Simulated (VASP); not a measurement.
# ScF3 (Pm-3m) in VASP: a series of runs

ScF3 is run at these levels: LDA; tasks: relaxation of cell and atoms, single point.

All numbers are computed with VASP 6.6.1; they aren't measurements. Logs are shortened: lines on timing, memory, paths and dates and some standing lists are left out, and cuts for length are marked.

### 1 The cell of the first run

Symmetry: Pm-3m, No. 221, cubic system. Conventional cell: a = 4.012 Å, b = 4.012 Å, c = 4.012 Å, α = 90.00°, β = 90.00°, γ = 90.00°. Sc (site symmetry m-3m) has 6 F at 2.01 Å within 2.7 Å. F (site symmetry 4/mmm) has 2 Sc at 2.01 Å within 2.7 Å.

### 2 Relaxation of cell and atoms, LDA

The input, INCAR:

```
ALGO = Normal ; EDIFF = 1E-7
EDIFFG = -0.01 ; ENCUT = 600
GGA_COMPAT = F ; IBRION = 2
ISIF = 3 ; ISMEAR = -1
LASPH = T ; LCHARG = F
LREAL = F ; LWAVE = F
NELM = 120 ; NELMIN = 4
NSW = 60 ; PREC = Accurate
SIGMA = 0.01
```

The input, KPOINTS:

```
k-points
0
Gamma
  6 6 6
```

The input, POSCAR:

```
ScF3
1.0
    4.0124500000      0.0000000000      0.0000000000
    0.0000000000      4.0124500000      0.0000000000
    0.0000000000      0.0000000000      4.0124500000
Sc F
1 3
Direct
    0.0000000000      0.0000000000      0.0000000000
    0.5000000000      0.0000000000      0.0000000000
    0.0000000000      0.5000000000      0.0000000000
    0.0000000000      0.0000000000      0.5000000000
```

Potentials or basis: VASP PAW LDA potentials, release 64 (Sc_sv, F).

The run is started by

```sh
> cat potpaw_LDA.64/Sc_sv/POTCAR potpaw_LDA.64/F/POTCAR > POTCAR
> mpirun -np 1 vasp_std > vasp.out
```

OUTCAR:

```text
EDIFF = 1E-7
   EDIFFG = -0.01
   ENCUT = 600
   IBRION = 2
   ISIF = 3
   ISMEAR = -1
   LASPH = T
   LREAL = F
   NELM = 120
   NELMIN = 4
   NSW = 60
   PREC = Accurate

 ion  position               nearest neighbor table
   1  0.000  0.000  0.000-   2 2.01   3 2.01   4 2.01   4 2.01   3 2.01   2 2.01
   2  0.500  0.000  0.000-   1 2.01   1 2.01
   3  0.000  0.500  0.000-   1 2.01   1 2.01
   4  0.000  0.000  0.500-   1 2.01   1 2.01

  LATTYP: Found a simple cubic cell.
 ALAT       =     4.0124500000

  Lattice vectors:

 A1 = (   4.0124500000,   0.0000000000,   0.0000000000)
 A2 = (   0.0000000000,   4.0124500000,   0.0000000000)
 A3 = (   0.0000000000,   0.0000000000,   4.0124500000)

Analysis of symmetry for initial positions (statically):
=====================================================================
 Subroutine PRICEL returns:
 Original cell was already a primitive cell.

 Routine SETGRP: Setting up the symmetry group for a
 simple cubic supercell.

 Subroutine GETGRP returns: Found 48 space group operations
 (whereof 48 operations were pure point group operations)
 out of a pool of 48 trial point group operations.

The static configuration has the point symmetry O_h .

Analysis of symmetry for dynamics (positions and initial velocities):
=====================================================================
 Subroutine PRICEL returns:
 Original cell was already a primitive cell.

 Routine SETGRP: Setting up the symmetry group for a
 simple cubic supercell.

 Subroutine GETGRP returns: Found 48 space group operations
 (whereof 48 operations were pure point group operations)
 out of a pool of 48 trial point group operations.

The dynamic configuration has the point symmetry O_h .

 Subroutine INISYM returns: Found 48 space group operations
 (whereof 48 operations are pure point group operations),
 and found     1 'primitive' translations

----------------------------------------------------------------------------------------

                                     Primitive cell

  volume of cell :      64.5995

  direct lattice vectors                    reciprocal lattice vectors
     4.012450000  0.000000000  0.000000000     0.249224289  0.000000000  0.000000000
     0.000000000  4.012450000  0.000000000     0.000000000  0.249224289  0.000000000
     0.000000000  0.000000000  4.012450000     0.000000000  0.000000000  0.249224289

  length of vectors
     4.012450000  4.012450000  4.012450000     0.249224289  0.249224289  0.249224289

  position of ions in fractional coordinates (direct lattice)
     0.000000000  0.000000000  0.000000000
     0.500000000  0.000000000  0.000000000
     0.000000000  0.500000000  0.000000000
     0.000000000  0.000000000  0.500000000

  ion indices of the primitive-cell ions
   primitive index   ion index
                 1           1
                 2           2
                 3           3
                 4           4

----------------------------------------------------------------------------------------

 KPOINTS: k-points

Automatic generation of k-mesh.
 Grid dimensions read from file:
 generate k-points for:    6    6    6

 Generating k-lattice:

  Cartesian coordinates                     Fractional coordinates (reciprocal lattice)
     0.041537382  0.000000000  0.000000000     0.166666667  0.000000000  0.000000000
     0.000000000  0.041537382  0.000000000     0.000000000  0.166666667  0.000000000
     0.000000000  0.000000000  0.041537382     0.000000000  0.000000000  0.166666667

  Length of vectors
     0.041537382  0.041537382  0.041537382

  Shift w.r.t. Gamma in fractional coordinates (k-lattice)
     0.000000000  0.000000000  0.000000000

 Subroutine IBZKPT returns following result:
 ===========================================

 Found     20 irreducible k-points:

 Following reciprocal coordinates:
            Coordinates               Weight
  0.000000  0.000000  0.000000      1.000000
  0.166667  0.000000  0.000000      6.000000
  0.333333  0.000000  0.000000      6.000000
  0.500000  0.000000  0.000000      3.000000
  0.166667  0.166667  0.000000     12.000000
  0.333333  0.166667  0.000000     24.000000
[... 12 lines left out ...]
  0.500000  0.500000  0.333333      6.000000
  0.500000  0.500000  0.500000      1.000000
   k-points           NKPTS =     20   k-points in BZ     NKDIM =     20   number of bands    NBANDS=     20
   number of dos      NEDOS =    301   number of ions     NIONS =      4
   total plane-waves  NPLWV =  32768
   dimension x,y,z NGX =    32 NGY =   32 NGZ =   32
   dimension x,y,z NGXF=    64 NGYF=   64 NGZF=   64
   ions per type =               1   3
   NGX,Y,Z   is equivalent  to a cutoff of  13.26, 13.26, 13.26 a.u.
   NGXF,Y,Z  is equivalent  to a cutoff of  26.52, 26.52, 26.52 a.u.
 SYSTEM =  unknown system
   PREC   = accura    normal or accurate (medium, high low for compatibility)
   ISTART =      0    job   : 0-new  1-cont  2-samecut
   ICHARG =      2    charge: 1-file 2-atom 10-const
   ISPIN  =      1    spin polarized calculation?
   LNONCOLLINEAR =      F non collinear calculations
   LSORBIT =      F    spin-orbit coupling
   LASPH  =      T    aspherical Exc in radial PAW
   ENCUT  =  600.0 eV  44.10 Ry    6.64 a.u.   8.01  8.01  8.01*2*pi/ulx,y,z
   NELM   =    120;   NELMIN=  4; NELMDL= -5     # of ELM steps
   EDIFF  = 0.1E-06   stopping-criterion for ELM
   LREAL  =      F    real-space projection
   EDIFFG = -.1E-01   stopping-criterion for IOM
   NSW    =     60    number of steps for IOM
   IBRION =      2    ionic relax: 0-MD 1-quasi-New 2-CG
   NFREE  =      1    steps in history (QN), initial steepest desc. (CG)
   ISIF   =      3    stress and relaxation
   ISYM   =      2    0-nonsym 1-usesym 2-fastsym
   POTIM  = 0.5000    time-step for ionic-motion
   TEBEG  =    0.0;   TEEND  =   0.0 temperature during run
   PSTRESS=    0.0 pullay stress
   NELECT =      32.0000    total number of electrons
   NUPDOWN=      -1.0000    fix difference up-down
   EMIN   =  10.00;   EMAX   =-10.00  energy-range for DOS
   EFERMI =   0.00;   METHOD = LEGACY
   ISMEAR =    -1;   SIGMA  =   0.01  broadening in eV -4-tet -1-fermi 0-gaus
   EFERMI_NEDOS =   21; number of points for ismear=-14 and -15
   IALGO  =     38    algorithm
   IMIX   =      4    mixing-type and parameters
     AMIX     =   0.40;   BMIX     =  1.00
     AMIX_MAG =   1.60;   BMIX_MAG =  1.00
  volume/ion in A,a.u.               =      16.15       108.98
  Fermi-wavevector in a.u.,A,eV,Ry     =   1.295334  2.447827 22.829091  1.677891
  Thomas-Fermi vector in A             =   2.426861
   LORBIT       =      0    0 simple, 1 ext, 2 COOP (PROOUT), +10 PAW based schemes
   GGA     = CA    functional components
   LHFCALC =     F    Hartree Fock is set to
   AEXX    =    0.0000 exact exchange contribution
   IVDW    =     0    specifies the selected vdW correction
   LEPSILON=     F    determine dielectric tensor
   LRPA    =     F    only Hartree local field effects (RPA)
 conjugate gradient relaxation of ions
 non-spin polarized calculation
  energy-cutoff  :      600.00
  volume of cell :       64.60
 maximum number of plane-waves:      2178
   NGX = 17   NGY = 17   NGZ = 17

--------------------------------------- Ionic step        1  -------------------------------------------

 number of electron      32.0000035 magnetization

 Free energy of the ion-electron system (eV)
  ---------------------------------------------------
  ext. energy  EPLUGINS =         0.00000000
  ---------------------------------------------------
  free energy    TOTEN  =       -29.58552714 eV

  energy without entropy =      -29.58552714  energy(sigma->0) =      -29.58552714

------------------------ aborting loop because EDIFF is reached ----------------------------------------

  FORCE on cell =-STRESS in cart. coord.  units (eV):
  Direction    XX          YY          ZZ          XY          YZ          ZX
  --------------------------------------------------------------------------------------
  -------------------------------------------------------------------------------------
  Total       -0.9833352     -0.9833352     -0.9833352     -0.0000000      0.0000000      0.0000000
  in kB      -24.3883971    -24.3883971    -24.3883971     -0.0000000      0.0000000      0.0000000
  external PRESSURE =     -24.3883971 kB  Pullay stress =       0.0000000 kB

 VOLUME and BASIS-vectors are now :
 -----------------------------------------------------------------------------
  energy-cutoff  :      600.00
  volume of cell :       64.60
      direct lattice vectors                 reciprocal lattice vectors
     4.012450000  0.000000000  0.000000000     0.249224289  0.000000000  0.000000000
     0.000000000  4.012450000  0.000000000     0.000000000  0.249224289  0.000000000
     0.000000000  0.000000000  4.012450000     0.000000000  0.000000000  0.249224289

 POSITION                                       TOTAL-FORCE (eV/Angst)
 -----------------------------------------------------------------------------------
      0.00000      0.00000      0.00000         0.000000      0.000000      0.000000
      2.00623      0.00000      0.00000         0.000000      0.000000      0.000000
      0.00000      2.00623      0.00000         0.000000      0.000000      0.000000
      0.00000      0.00000      2.00623         0.000000      0.000000      0.000000
 -----------------------------------------------------------------------------------
    total drift:                                0.000000      0.000000     -0.000000

  FREE ENERGIE OF THE ION-ELECTRON SYSTEM (eV)
  ---------------------------------------------------
  free  energy   TOTEN  =       -29.5855271421 eV
[... 17 lines left out ...]
 VOLUME and BASIS-vectors are now :
 -----------------------------------------------------------------------------
  energy-cutoff  :      600.00
  volume of cell :       62.33
      direct lattice vectors                 reciprocal lattice vectors
     3.964863648  0.000000000  0.000000000     0.252215483  0.000000000  0.000000000
    -0.000000000  3.964863648  0.000000000    -0.000000000  0.252215483 -0.000000000
    -0.000000000  0.000000000  3.964863648    -0.000000000 -0.000000000  0.252215483

 POSITION                                       TOTAL-FORCE (eV/Angst)
 -----------------------------------------------------------------------------------
      0.00000      0.00000      0.00000         0.000000      0.000000      0.000000
      1.98243      0.00000      0.00000         0.000000     -0.000000      0.000000
     -0.00000      1.98243      0.00000        -0.000000      0.000000      0.000000
     -0.00000      0.00000      1.98243        -0.000000     -0.000000      0.000000
 -----------------------------------------------------------------------------------
    total drift:                                0.000000      0.000000     -0.000000

  FREE ENERGIE OF THE ION-ELECTRON SYSTEM (eV)
  ---------------------------------------------------
  free  energy   TOTEN  =       -29.5945106092 eV

  energy  without entropy=      -29.5945106092  energy(sigma->0) =      -29.59451061

--------------------------------------- Ionic step        3  -------------------------------------------

 number of electron      32.0000008 magnetization

 Free energy of the ion-electron system (eV)
  ---------------------------------------------------
  ext. energy  EPLUGINS =         0.00000000
  ---------------------------------------------------
  free energy    TOTEN  =       -29.59741387 eV

  energy without entropy =      -29.59741387  energy(sigma->0) =      -29.59741387

 E-fermi :  -3.4335     XC(G=0):  -8.9804

 val. band max:       -3.7551565094   @ k =   0.5000   0.5000   0.5000
 cond. band min:       2.5526063836   @ k =   0.0000   0.0000   0.0000
 fundamental gap:      6.3077628930
 Fermi energy:        -3.4334837346

 k-point     1 :       0.0000    0.0000    0.0000
  band No.  band energies     occupation
      1     -48.8689      2.00000
      2     -27.9308      2.00000
      3     -27.9308      2.00000
      4     -27.9308      2.00000
      5     -23.4613      2.00000
      6     -23.1750      2.00000
[... 12 lines left out ...]
     19       2.5526      0.00000
     20       3.9138      0.00000

 k-point     2 :       0.1667    0.0000    0.0000
  band No.  band energies     occupation
      1     -48.8674      2.00000
      2     -28.0692      2.00000
      3     -27.9295      2.00000
      4     -27.9295      2.00000
      5     -23.3991      2.00000
      6     -23.1735      2.00000
[... 439 lines left out ...]
 VOLUME and BASIS-vectors are now :
 -----------------------------------------------------------------------------
  energy-cutoff  :      600.00
  volume of cell :       63.07
      direct lattice vectors                 reciprocal lattice vectors
     3.980442951  0.000000000  0.000000000     0.251228321  0.000000000  0.000000000
    -0.000000000  3.980442951  0.000000000    -0.000000000  0.251228321 -0.000000000
    -0.000000000  0.000000000  3.980442951    -0.000000000 -0.000000000  0.251228321

 POSITION                                       TOTAL-FORCE (eV/Angst)
 -----------------------------------------------------------------------------------
      0.00000      0.00000      0.00000         0.000000     -0.000000      0.000000
      1.99022      0.00000      0.00000         0.000000     -0.000000      0.000000
     -0.00000      1.99022      0.00000        -0.000000     -0.000000      0.000000
     -0.00000      0.00000      1.99022        -0.000000      0.000000      0.000000
 -----------------------------------------------------------------------------------
    total drift:                                0.000000      0.000000     -0.000000

  FREE ENERGIE OF THE ION-ELECTRON SYSTEM (eV)
  ---------------------------------------------------
  free  energy   TOTEN  =       -29.5974138747 eV

  energy  without entropy=      -29.5974138747  energy(sigma->0) =      -29.59741387

 reached required accuracy - stopping structural energy minimisation
```

Wall time 56 s (1 thread of Intel Xeon (Emerald Rapids), shared host); peak memory 0.17 GiB.

Results:

```
Free energy                           : -29.5974 eV
Relaxed volume                        : 15.77 Å³/atom
Relaxed cell                          : a = 3.980 Å, b = 3.980 Å, c = 3.980 Å, α = 90.00°, β = 90.00°, γ = 90.00°
Space group after relaxing (to 0.1 Å) : Pm-3m (No. 221)
Energy gained by relaxing             : 3.0 meV/atom
Ionic steps                           : 3
Pressure after relaxing               : 0.0 GPa
Band gap on the k mesh                : 6.31 eV (least direct gap 6.84 eV)
```

The path:
```
step  energy change (eV)  largest force (eV/Å)  pressure (GPa)  volume (Å³)
   1              0.0000                0.0000           -2.44        64.60
   2             -0.0090                0.0000            1.27        62.33
   3             -0.0119                0.0000            0.00        63.07
```

Final structure:
```yaml
crystal:
  lattice:
    - [3.98044, 0.00000, 0.00000]
    - [0.00000, 3.98044, 0.00000]
    - [0.00000, 0.00000, 3.98044]
  atoms:
    - { symbol: Sc, position: [0.00000, 0.00000, 0.00000] }
    - { symbol: F, position: [0.50000, 0.00000, 0.00000] }
    - { symbol: F, position: [0.00000, 0.50000, 0.00000] }
    - { symbol: F, position: [0.00000, 0.00000, 0.50000] }
```

(Continued in part 2 of 2.)
